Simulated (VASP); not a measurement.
# Co14NiW5 in VASP: notebook, part 2 of 2

VASP 6.6.1.

## 4. Single point, PBE

The input, INCAR:

```
PREC     = Accurate       # precision mode
ENCUT    = 400            # plane-wave cutoff, eV
EDIFF    = 1E-6           # SCF threshold, eV
ISMEAR   = -1             # smearing method
SIGMA    = 0.112          # smearing width, eV
LREAL    = Auto         
LASPH    = T              # aspherical terms in the spheres
NELM     = 120            # most SCF steps
ALGO     = Normal         # electronic algorithm
ISIF     = 2              # what is computed and relaxed
LWAVE    = F              # write WAVECAR
LCHARG   = F              # write CHGCAR
GGA      = PE             # functional
ISYM     = -1           
NBANDS   = 119            # bands
GGA_COMPAT= F
```

The input, KPOINTS:

```
explicit points
1
Reciprocal
  0.25000000   0.25000000   0.25000000 1
```

The input, POSCAR:

```
Co14NiW5
1.0
    6.4067140000     -0.0639040000     -0.2633820000
   -0.0639040000      6.1558140000      0.0545630000
   -0.2633820000      0.0545630000      6.6380590000
Co W Ni
14 5 1
Direct
    0.7592682790      0.9031177591      0.5127528670
    0.3980942943      0.2577321288      0.6507664715
    0.1932744207      0.5005330176      0.8380560372
    0.3047379776      0.3320706255      0.2769453734
    0.4623954880      0.6276027260      0.5081149114
    0.5795021297      0.0514746740      0.1654781642
    0.3325638528      0.7556970225      0.1179709665
    0.8626285243      0.2092417034      0.7855580933
    0.9479768060      0.5379951809      0.0489753701
    0.5773369904      0.3924270661      0.9648317638
    0.3426905409      0.9385421814      0.4037204013
    0.6609807264      0.6553750064      0.2221958556
    0.7842280899      0.5700059688      0.6715281270
    0.2666624112      0.1281437550      0.9745005538
    0.0844101687      0.5800072728      0.4532239292
    0.0756644777      0.8993374529      0.7915286851
    0.5420269500      0.8552076739      0.8238241700
    0.9513508790     -0.0448942102      0.1823128207
    0.6917848585      0.3117462278      0.4021227998
    0.0670965913      0.1709432857      0.4664089090
```

Potentials or basis: VASP PAW PBE potentials, release 64 (Co, W_sv, Ni).

Started as:

```
$ cat potpaw_PBE.64/Co/POTCAR potpaw_PBE.64/W_sv/POTCAR potpaw_PBE.64/Ni/POTCAR > POTCAR
$ mpirun -np 1 vasp_std > vasp.out
```

OUTCAR:

```text
PREC = Accurate
   ENCUT = 400
   EDIFF = 1E-6
   ISMEAR = -1
   LREAL = Auto
   LASPH = T
   NELM = 120
   ISIF = 2
   GGA = PE
   ISYM = -1

 ion  position               nearest neighbor table
   1  0.759  0.903  0.513-  13 2.29  12 2.51   5 2.52  20 2.58  17 2.59  18 2.61  16 2.63  19 2.64
                             6 2.65   8 2.67  11 2.72  15 2.97
   2  0.398  0.258  0.651-  20 2.42   3 2.43  10 2.45  14 2.49   5 2.49   4 2.54  11 2.58  19 2.62
                            17 2.85  15 3.06   8 3.06  13 3.10  16 3.17
   3  0.193  0.501  0.838-   9 2.21   2 2.43  14 2.49   7 2.55  16 2.59  10 2.63  15 2.64   8 2.75
                            13 2.80   5 2.98  17 3.10   4 3.11
   4  0.305  0.332  0.277-  20 2.26  14 2.38  15 2.47   5 2.54   2 2.54  19 2.56  11 2.56   6 2.65
                             7 2.80  10 2.83   9 2.94  12 3.04   3 3.11  18 3.24
   5  0.462  0.628  0.508-  11 2.16  13 2.28  12 2.37  15 2.43   2 2.49   1 2.52   4 2.54  17 2.55
                            19 2.60   7 2.76   3 2.98
   6  0.580  0.051  0.165-  19 2.33  14 2.34  11 2.37   7 2.40  18 2.46  10 2.47  12 2.52  17 2.58
                             4 2.65   1 2.65
   7  0.333  0.756  0.118-  11 2.22  12 2.26   6 2.40  14 2.50  17 2.52   3 2.55  16 2.76   5 2.76
                             9 2.79   4 2.80  18 2.82  10 3.00  15 3.01
   8  0.863  0.209  0.786-  16 2.37  13 2.38  10 2.55  20 2.60   1 2.67   9 2.72   3 2.75  19 2.76
                            14 2.84  17 2.99   2 3.06  18 3.06
   9  0.948  0.538  0.049-   3 2.21  12 2.38  10 2.55  13 2.64   8 2.72  18 2.73  15 2.77   7 2.79
                            16 2.93   4 2.94  19 3.25
  10  0.577  0.392  0.965-  12 2.40   2 2.45   6 2.47   9 2.55  14 2.55   8 2.55   3 2.63  13 2.65
                             4 2.83  19 2.97  17 2.99   7 3.00
  11  0.343  0.939  0.404-   5 2.16   7 2.22  20 2.36   6 2.37   4 2.56   2 2.58   1 2.72  15 2.76
                            18 2.81  17 3.01  12 3.05  14 3.07  19 3.17  16 3.21
  12  0.661  0.655  0.222-   7 2.26   5 2.37   9 2.38  10 2.40  19 2.42   1 2.51   6 2.52  18 2.62
                            17 2.95   4 3.04  11 3.05  15 3.05  13 3.06
  13  0.784  0.570  0.672-   5 2.28   1 2.29   8 2.38  19 2.44  15 2.50  17 2.64   9 2.64  10 2.65
                             3 2.80  16 2.81  12 3.06   2 3.10
  14  0.267  0.128  0.975-  16 2.17   6 2.34   4 2.38   2 2.49   3 2.49   7 2.50  10 2.55  17 2.72
                            18 2.73   8 2.84  11 3.07
  15  0.084  0.580  0.453-   5 2.43   4 2.47  13 2.50  20 2.52   3 2.64  11 2.76   9 2.77   1 2.97
                            19 2.98  18 3.00   7 3.01  16 3.02  12 3.05   2 3.06
  16  0.076  0.899  0.792-  14 2.17   8 2.37   3 2.59   1 2.63  20 2.71   7 2.76  18 2.81  13 2.81
                             9 2.93  17 3.00  15 3.02   2 3.17  11 3.21  17 3.45
  17  0.542  0.855  0.824-   7 2.52   5 2.55   6 2.58   1 2.59  13 2.64  14 2.72   2 2.85  12 2.95
                             8 2.99  10 2.99  16 3.00  11 3.01   3 3.10  16 3.45  18 3.45
  18  0.951  0.955  0.182-  20 2.39   6 2.46   1 2.61  12 2.62  14 2.73   9 2.73  16 2.81  11 2.81
                             7 2.82  15 3.00   8 3.06  19 3.22   4 3.24  17 3.45
  19  0.692  0.312  0.402-   6 2.33  12 2.42  13 2.44   4 2.56  20 2.58   5 2.60   2 2.62   1 2.64
                             8 2.76  10 2.97  15 2.98  11 3.17  18 3.22   9 3.25
  20  0.067  0.171  0.466-   4 2.26  11 2.36  18 2.39   2 2.42  15 2.52  19 2.58   1 2.58   8 2.60
                            16 2.71

IMPORTANT INFORMATION: All symmetrisations will be switched off!
NOSYMM: (Re-)initialisation of all symmetry stuff for point group C_1.

----------------------------------------------------------------------------------------

                                     Primitive cell

  volume of cell :     261.3240

  direct lattice vectors                    reciprocal lattice vectors
     6.406714000 -0.063904000 -0.263382000     0.156356410  0.001568274  0.006190950
    -0.063904000  6.155814000  0.054563000     0.001568274  0.162475619 -0.001273279
    -0.263382000  0.054563000  6.638059000     0.006190950 -0.001273279  0.150902554

  length of vectors
     6.412444002  6.156387483  6.643506189     0.156486787  0.162488177  0.151034864
[... 68 lines left out ...]
   ICHARG =      2    charge: 1-file 2-atom 10-const
   ISPIN  =      1    spin polarized calculation?
   LNONCOLLINEAR =      F non collinear calculations
   LSORBIT =      F    spin-orbit coupling
   LASPH  =      T    aspherical Exc in radial PAW
   ENCUT  =  400.0 eV  29.40 Ry    5.42 a.u.  10.46 10.04 10.83*2*pi/ulx,y,z
   NELM   =    120;   NELMIN=  2; NELMDL= -5     # of ELM steps
   EDIFF  = 0.1E-05   stopping-criterion for ELM
   LREAL  =      T    real-space projection
   EDIFFG = 0.1E-04   stopping-criterion for IOM
   NSW    =      0    number of steps for IOM
   IBRION =     -1    ionic relax: 0-MD 1-quasi-New 2-CG
   NFREE  =      0    steps in history (QN), initial steepest desc. (CG)
   ISIF   =      2    stress and relaxation
   ISYM   =     -1    0-nonsym 1-usesym 2-fastsym
   POTIM  = 0.5000    time-step for ionic-motion
   TEBEG  =    0.0;   TEEND  =   0.0 temperature during run
   PSTRESS=    0.0 pullay stress
   NELECT =     206.0000    total number of electrons
   NUPDOWN=      -1.0000    fix difference up-down
   EMIN   =  10.00;   EMAX   =-10.00  energy-range for DOS
   EFERMI =   0.00;   METHOD = LEGACY
   ISMEAR =    -1;   SIGMA  =   0.11  broadening in eV -4-tet -1-fermi 0-gaus
   EFERMI_NEDOS =   21; number of points for ismear=-14 and -15
   IALGO  =     38    algorithm
   IMIX   =      4    mixing-type and parameters
     AMIX     =   0.40;   BMIX     =  1.00
     AMIX_MAG =   1.60;   BMIX_MAG =  1.00
  volume/ion in A,a.u.               =      13.07        88.18
  Fermi-wavevector in a.u.,A,eV,Ry     =   1.512298  2.857830 31.117155  2.287046
  Thomas-Fermi vector in A             =   2.622241
   LORBIT       =      0    0 simple, 1 ext, 2 COOP (PROOUT), +10 PAW based schemes
   GGA     = PE    functional components
   LHFCALC =     F    Hartree Fock is set to
   AEXX    =    0.0000 exact exchange contribution
   IVDW    =     0    specifies the selected vdW correction
   LEPSILON=     F    determine dielectric tensor
   LRPA    =     F    only Hartree local field effects (RPA)
 non-spin polarized calculation
  energy-cutoff  :      400.00
  volume of cell :      261.32
 maximum number of plane-waves:      4761
 NGX is ok and might be reduce to    42
   NGX = 21   NGY = 21   NGZ = 21

 number of electron     206.0000023 magnetization

 Free energy of the ion-electron system (eV)
  ---------------------------------------------------
  ext. energy  EPLUGINS =         0.00000000
  ---------------------------------------------------
  free energy    TOTEN  =      -161.00338067 eV

  energy without entropy =     -159.52208182  energy(sigma->0) =     -160.26273125

 E-fermi :   9.4688     XC(G=0): -12.9819

 val. band max:        9.4324605884   @ k =   0.2500   0.2500   0.2500
 cond. band min:       9.4787780901   @ k =   0.2500   0.2500   0.2500
 fundamental gap:      0.0463175017
 Fermi energy:         9.4688362920

 k-point     1 :       0.2500    0.2500    0.2500
  band No.  band energies     occupation
      1     -65.0553      2.00000
      2     -64.9404      2.00000
      3     -64.7892      2.00000
      4     -64.7730      2.00000
      5     -64.7695      2.00000
      6     -29.2209      2.00000
[... 107 lines left out ...]
    114      10.2291      0.00225
    115      10.4067      0.00046
 [bands above 115 left out]

------------------------ aborting loop because EDIFF is reached ----------------------------------------

  FORCE on cell =-STRESS in cart. coord.  units (eV):
  Direction    XX          YY          ZZ          XY          YZ          ZX
  --------------------------------------------------------------------------------------
  -------------------------------------------------------------------------------------
  Total      -21.8439126    -13.7358795    -16.4010874     -3.3024090      9.4300154      0.4265606
  in kB     -133.9250290    -84.2146779   -100.5550676    -20.2470698     57.8154250      2.6152429
  external PRESSURE =    -106.2315915 kB  Pullay stress =       0.0000000 kB

 VOLUME and BASIS-vectors are now :
 -----------------------------------------------------------------------------
  energy-cutoff  :      400.00
  volume of cell :      261.32
      direct lattice vectors                 reciprocal lattice vectors
     6.406714000 -0.063904000 -0.263382000     0.156356410  0.001568274  0.006190950
    -0.063904000  6.155814000  0.054563000     0.001568274  0.162475619 -0.001273279
    -0.263382000  0.054563000  6.638059000     0.006190950 -0.001273279  0.150902554

 POSITION                                       TOTAL-FORCE (eV/Angst)
 -----------------------------------------------------------------------------------
      4.67165      5.53888      3.25298         0.197296      0.863459     -0.755213
      2.36261      1.59662      4.22904         0.729195     -0.562369     -0.327035
      0.98554      3.11456      5.53947         1.047925      0.073666     -1.513568
      1.85821      2.03980      1.77624         0.756502      0.714695     -1.089541
      2.78850      3.86158      3.28535         0.068477     -1.265211      0.919110
      3.66583      0.28886      0.94863         0.504355     -0.695281     -0.510826
[... 12 lines left out ...]
      4.30623      1.89679      2.50412        -0.082345     -0.298292      0.436572
      0.29610      1.07346      3.08771        -1.242704     -0.033206      1.780098
 -----------------------------------------------------------------------------------
    total drift:                               -0.007836     -0.002938      0.004822

  FREE ENERGIE OF THE ION-ELECTRON SYSTEM (eV)
  ---------------------------------------------------
  free  energy   TOTEN  =      -161.0033806686 eV

  energy  without entropy=     -159.5220818248  energy(sigma->0) =     -160.26273125
```

Run time: 3 min. Hardware: 1 thread of AMD EPYC 7R43 (Zen 3), shared host; peak memory 0.24 GiB.

Results:

| Quantity | Value |
| --- | --- |
| Free energy | -161.0034 eV |
| Pressure | -10.6 GPa |
| Largest force | 3.082 eV/Å |

Forces in eV/Å, atoms in the order of the input:
```
Co   0.197  0.863 -0.755
Co   0.729 -0.562 -0.327
Co   1.048  0.074 -1.514
Co   0.757  0.715 -1.090
Co   0.068 -1.265  0.919
Co   0.504 -0.695 -0.511
Co  -1.612 -1.387 -1.105
Co  -0.826 -0.110  0.468
Co  -0.100  0.237  0.475
Co  -0.104  0.146  0.167
Co  -0.566  1.691  1.216
Co   0.879  0.992 -0.164
Co   1.065 -0.444  2.100
Co   0.926  2.139  0.556
W   -0.892  0.960 -0.510
W   -0.866 -2.511 -1.565
W    0.164  0.111  0.348
W   -0.047 -0.620 -0.925
W   -0.082 -0.298  0.437
Ni  -1.243 -0.033  1.780
```

Levels at points of the mesh, in eV from the Fermi level:
| k point | band 100 | band 101 | band 102 | band 103 | band 104 | band 105 | band 106 | band 107 |
| --- | --- | --- | --- | --- | --- | --- | --- | --- |
| (0.25, 0.25, 0.25) | -0.18 | -0.13 | -0.07 | -0.04 | 0.01 | 0.05 | 0.10 | 0.20 |

Caveat: the atoms stand as in a frame of molecular dynamics; spin-orbit coupling is left out, which moves the levels of the heavy elements; the run has no spin polarisation. Spin polarisation is off, so any magnetic state and its effect on volume and gap are missing.

## 5. The runs side by side

```tsv
cell	pressure (GPa)	largest force (eV/Å)
as given, atomic positions A	-7.1	2.78
as given, atomic positions B	-11.6	2.56
as given, atomic positions C	-10.6	3.08
```

Alike in all rows: task single point; level PBE; potentials or basis VASP PAW PBE potentials, release 64 (Co, W_sv, Ni); no spin polarisation; k mesh 1 × 1 × 1, shifted; cutoff (eV) 400; smearing fermi-dirac 0.112 eV.

Caveats: the atoms stand as in a frame of molecular dynamics; spin-orbit coupling is left out, which moves the levels of the heavy elements; the run has no spin polarisation.

Absolute energies hang on the potentials; compare differences alone.
